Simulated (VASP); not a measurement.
Runs of VASP 6.6.1 on Co. The structure is that of space group P6_3/mmc (No. 194), or close to it. The cells are those of the table. 

```tsv
task	potentials or basis	cell	k mesh	cutoff (eV)	smearing	gap on the mesh (eV)	pressure (GPa)	moment (μB)
single point	VASP PAW PBE potentials, release 64 (Co)	a = 2.494, b = 2.494, c = 4.028 Å, angles 90.0, 90.0, 120.0°, 2 atoms	14 × 14 × 8	520	fermi-dirac 0.3 eV	none	0.4	2.74
single point	VASP PAW PBE potentials, release 64 (Co)	a = 2.425, b = 2.425, c = 3.917 Å, angles 90.0, 90.0, 120.0°, 2 atoms	24 × 24 × 13	520	fermi-dirac 0.05 eV	none	20.8	(c)
single point	VASP PAW PBE potentials, release 64 (Co)	a = 2.494, b = 2.494, c = 4.028 Å, angles 90.0, 90.0, 120.0°, 2 atoms	14 × 14 × 8	520	gaussian 0.03 eV	none	-1.0	3.14
relaxation of cell and atoms	VASP PAW PBE potentials, release 64 (Co)	relaxed from a = 2.507, b = 2.507, c = 4.069 Å, angles 90.0, 90.0, 120.0°, 2 atoms	14 × 14 × 8	600	fermi-dirac 0.05 eV	none	0.0	3.14
single point	VASP PAW PBE potentials, release 64 (Co)	a = 2.494, b = 2.494, c = 4.028 Å, angles 90.0, 90.0, 120.0°, 2 atoms	14 × 14 × 8	520	gaussian 0.2 eV	none	-0.6	(a)
single point	VASP PAW PBE potentials, release 64 (Co)	a = 2.494, b = 2.494, c = 4.028 Å, angles 90.0, 90.0, 120.0°, 2 atoms	14 × 14 × 8	520	gaussian 0.3 eV	none	-0.2	(b)
single point	VASP PAW PBE potentials, release 64 (Co)	a = 2.494, b = 2.494, c = 4.028 Å, angles 90.0, 90.0, 120.0°, 2 atoms	14 × 14 × 8	520	gaussian 0.1 eV	none	-1.0	3.14
single point	VASP PAW PBE potentials, release 64 (Co_sv)	a = 2.494, b = 2.494, c = 4.028 Å, angles 90.0, 90.0, 120.0°, 2 atoms	12 × 12 × 6	690	fermi-dirac 0.05 eV	none	-0.4	3.29
single point	VASP PAW PBE potentials, release 64 (Co)	a = 2.494, b = 2.494, c = 4.028 Å, angles 90.0, 90.0, 120.0°, 2 atoms	14 × 14 × 8	520	gaussian 0.01 eV	none	-1.0	3.14
single point	VASP PAW PBE potentials, release 64 (Co)	a = 2.494, b = 2.494, c = 4.028 Å, angles 90.0, 90.0, 120.0°, 2 atoms	7 × 7 × 4	600	fermi-dirac 0.1 eV	none	-0.4	3.18
```

Alike in all rows: level PBE; spin collinear, ferromagnetic start.

Question: Fill in the values left out.

Answer: (a) 3.17; (b) 3.19; (c) 3.07.

Caveats: some runs use coarse meshes; so wide a smearing shifts energies and pressures (at least some runs); the cell stands under pressure (at least some runs).

A gap of «none» marks levels without a gap at the run's occupations.

The runs don't all hold the same shells in valence.

Wall-clock times with 2 atoms in the input: PBE single point (9 runs), 14 s to 2.1 min each; PBE cell relaxation, 6.9 min. They ran on one MPI rank of various AMD EPYC and Intel Xeon processors. Launch command: `mpirun -np 1 vasp_std > vasp.out`. Each time covers all that its run computed. The hosts were shared, so the times are rough.
